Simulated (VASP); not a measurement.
Set up this calculation in VASP 6.6.1, as the native input.

```
Task                    : single point
Functional              : RPBE
Potentials or basis     : VASP PAW PBE potentials, release 64 (Bi_d, I, O, Lu)
Cutoff                  : 520 eV
k mesh                  : 5 × 5 × 2, shifted
Occupations             : methfessel-paxton, width 0.243 eV
Spin                    : no spin polarisation
Dipole correction       : no
k mesh for the DOS      : 8 × 8 × 3
Occupations for the DOS : tetrahedron
Further INCAR settings  : ALGO = Normal; EDIFF = 1e-06; NBANDS = 49
```

The system is LuBi2IO3 (a cell with a defect).

```xyz
7
Lattice="3.9025 -0.0171 -0.0559 -0.0171 3.9392 -0.0372 -0.1377 -0.0916 9.6888" Properties=species:S:1:pos:R:3 pbc="T T T"
Bi    1.8907    1.8563    7.1560
Bi    2.0919    1.7626    2.4311
I     3.7411    0.0876    4.9644
O     2.0165    3.6697    8.2295
O    -0.0805    1.9804    8.1597
O     2.0394    3.8196    1.4140
Lu    3.7969    0.0807    0.0919
```

One way to write it, as run:

POSCAR

```
LuBi2IO3
1.0
    3.9025330000     -0.0171490000     -0.0558610000
   -0.0171490000      3.9392210000     -0.0371750000
   -0.1377160000     -0.0916480000      9.6887920000
Bi I O Lu
2 1 3 1
Direct
    0.5128630000      0.4907760000      0.7434240000
    0.5470570000      0.4557730000      0.2558240000
    0.9770920000      0.0385450000      0.5181650000
    0.5511320000      0.9538970000      0.8562240000
    0.0114530000      0.5224270000      0.8442490000
    0.5322610000      0.9755110000      0.1527520000
    0.9735680000      0.0250730000      0.0151990000
```

INCAR.step1

```
PREC = Accurate ; ENCUT = 520
EDIFF = 1E-6 ; ISMEAR = 1
SIGMA = 0.243 ; LREAL = F
LASPH = T ; NELM = 100
ALGO = Normal ; ISIF = 2
LWAVE = F ; LCHARG = T
GGA = RP ; NBANDS = 49
```

KPOINTS.step1

```
Automatic mesh
0
Gamma
  5 5 2
  0.5 0 0.5
```

INCAR.step2

```
PREC = Accurate ; ENCUT = 520
EDIFF = 1E-6 ; ISMEAR = -5
SIGMA = 0.243 ; LREAL = F
LASPH = T ; NELM = 100
ALGO = Normal ; ISIF = 2
LWAVE = F ; LCHARG = F
GGA = RP ; LORBIT = 11
NBANDS = 49 ; NEDOS = 2001
ICHARG = 11
```

KPOINTS.step2

```
Automatic mesh
0
Gamma
  8 8 3
```

Potentials or basis: VASP PAW PBE potentials, release 64 (Bi_d, I, O, Lu).

Launch:

```bash
$ cat potpaw_PBE.64/Bi_d/POTCAR potpaw_PBE.64/I/POTCAR potpaw_PBE.64/O/POTCAR potpaw_PBE.64/Lu/POTCAR > POTCAR
$ cp INCAR.step1 INCAR
$ cp KPOINTS.step1 KPOINTS
$ mpirun -np 1 vasp_std > vasp.out
$ cp INCAR.step2 INCAR
$ cp KPOINTS.step2 KPOINTS
$ mpirun -np 1 vasp_std > vasp.out
```

It gave:

```yaml
Valence_electrons_inside_the_program's_atomic_spheres: Bi 12.64, 12.70; I 4.34; O 5.03, 5.01 (each value once); Lu 23.00
```

It took 11 min on 1 thread of Intel(R) Xeon(R) Platinum 8259CL CPU @ 2.50GHz (Skylake/Cascade Lake), with other jobs on the host, peak memory 0.74 GiB.
